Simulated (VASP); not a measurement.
GaSi2S2, 5 atoms in the cell. The structure is tetragonal, space group P4/mmm (No. 123). The conventional cell has a = 3.918 Å, b = 3.918 Å, c = 6.137 Å, α = 90.00°, β = 90.00°, γ = 90.00°. Within 2.8 Å of Ga (site symmetry 4/mmm) lie 2 Si at 2.14 Å. Si (site symmetry 4mm) has 1 Si at 1.87 Å and 1 Ga at 2.14 Å and 4 S at 2.17 Å within 2.5 Å. S (site symmetry mmm) has 4 Si at 2.17 Å and 4 S at 2.77 Å within 2.9 Å. The cell was generated, and may not be a known phase.

| Quantity | Value |
| --- | --- |
| Program | VASP 6.6.1 |
| Task | relaxation of cell and atoms |
| Functional | PBE |
| Potentials or basis | VASP PAW PBE potentials, release 64 (Ga_d, Si, S) |
| Cutoff | 500 eV |
| k mesh | 4 × 4 × 3 |
| Occupations | gaussian, width 0.2 eV |
| Spin | no spin polarisation |
| Dipole correction | no |
| Further INCAR settings | ALGO = Normal; EDIFF = 1e-07; IBRION = 2; EDIFFG = -0.08; NSW = 36; ISIF = 3 |

Potentials or basis: VASP PAW PBE potentials, release 64 (Ga_d, Si, S).

Run with:

```bash
$ cat potpaw_PBE.64/Ga_d/POTCAR potpaw_PBE.64/Si/POTCAR potpaw_PBE.64/S/POTCAR > POTCAR
$ mpirun -np 1 vasp_std > vasp.out
```

Hardware: 1 thread of Intel(R) Xeon(R) Processor (Emerald Rapids), on a shared host.

Task: Estimate the wall time of this run.

Result: Run time: 4.5 min on 1 thread of Intel(R) Xeon(R) Processor (Emerald Rapids) (shared host), peak memory 0.21 GiB. Counts: scf iterations 195, k points 12, ion steps 17.
